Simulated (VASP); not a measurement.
Crystal: BN.

```
B N
1.0
     1.54021   -4.05799    0.00000
     1.54021    4.05799    0.00000
     0.00000    0.00000    3.06733
B N
2 2
Cartesian
  1.5402 1.1817 2.3005
  1.5402 -1.1817 0.7668
  1.5402 3.4282 2.3005
  1.5402 -3.4282 0.7668
```

| Quantity | Value |
| --- | --- |
| Program | VASP 6.6.1 |
| Task | relaxation of cell and atoms |
| Functional | PBE |
| Potentials or basis | VASP PAW PBE potentials, release 64 (B, N) |
| Cutoff | 600 eV |
| k mesh | 6 × 6 × 6 |
| Occupations | gaussian, width 0.1 eV |
| Spin | no spin polarisation |

At the start: pressure -25.8 GPa; volume 9.59 Å³/atom.

Question: How do energy, volume and symmetry change on relaxing?

Answer: Over 31 steps the energy falls by 2526.5 meV/atom and the volume is 7.42 Å³/atom (-22.6 %); space group Cmcm (No. 63, to 0.1 Å) before and after.

Step by step:
```tsv
step	energy change (eV)	largest force (eV/Å)	pressure (GPa)	volume (Å³)
1	0.0000	3.0795	-25.80	38.34
2	-3.3271	6.8608	-29.13	30.36
3	-7.4585	4.1898	89.02	19.49
4	-7.5310	6.5417	30.48	21.66
5	-7.6260	5.2369	59.18	20.44
6	-8.0449	0.5857	95.76	19.61
7	-8.0650	1.4350	88.41	19.74
8	-8.7457	1.0024	58.22	20.91
9	-9.5104	1.5497	8.11	23.89
10	-9.5491	1.8198	-0.82	24.68
11	-9.5508	1.8836	-2.69	24.87
12	-9.6667	1.5317	-1.15	25.05
13	-9.8930	0.2972	5.31	25.58
14	-9.7045	2.9948	25.57	26.56
15	-9.9244	0.7448	11.60	25.89
16	-10.0079	0.4876	3.57	26.86
17	-10.0253	0.7629	-1.10	27.53
18	-10.0583	0.4963	-0.14	27.71
19	-10.0767	0.1790	1.31	27.96
20	-10.0768	0.2134	1.48	27.99
21	-10.0856	0.2620	1.42	28.24
22	-10.0868	0.2880	1.42	28.37
23	-10.0951	0.1778	0.29	28.75
24	-10.1005	0.1559	-1.26	29.32
25	-10.1031	0.1201	1.15	29.37
26	-10.1036	0.0833	0.46	29.35
27	-10.1049	0.0074	0.50	29.44
28	-10.1052	0.0524	0.55	29.51
29	-10.1055	0.0634	-0.32	29.65
30	-10.1055	0.0609	-0.09	29.62
31	-10.1058	0.0252	0.04	29.67
```

Final structure:
```
B N
1.0
     1.21228   -5.04093    0.00000
     1.21228    5.04093    0.00000
     0.00000    0.00000    2.42741
B N
2 2
Direct
  0.32085 0.67915 0.75000
  0.67915 0.32085 0.25000
  0.16222 0.83779 0.75000
  0.83779 0.16222 0.25000
```

Caveat: the volume moved by over 15 % at a fixed basis, so the end points are rough.

Run time: the PBE cell relaxation behind this (4 atoms in its input) needed 12 min of wall time on one MPI rank of Intel Xeon Platinum 8259CL (Skylake/Cascade Lake). The command was `mpirun -np 1 vasp_std > vasp.out`. The host was shared with other jobs, which can slow a run.
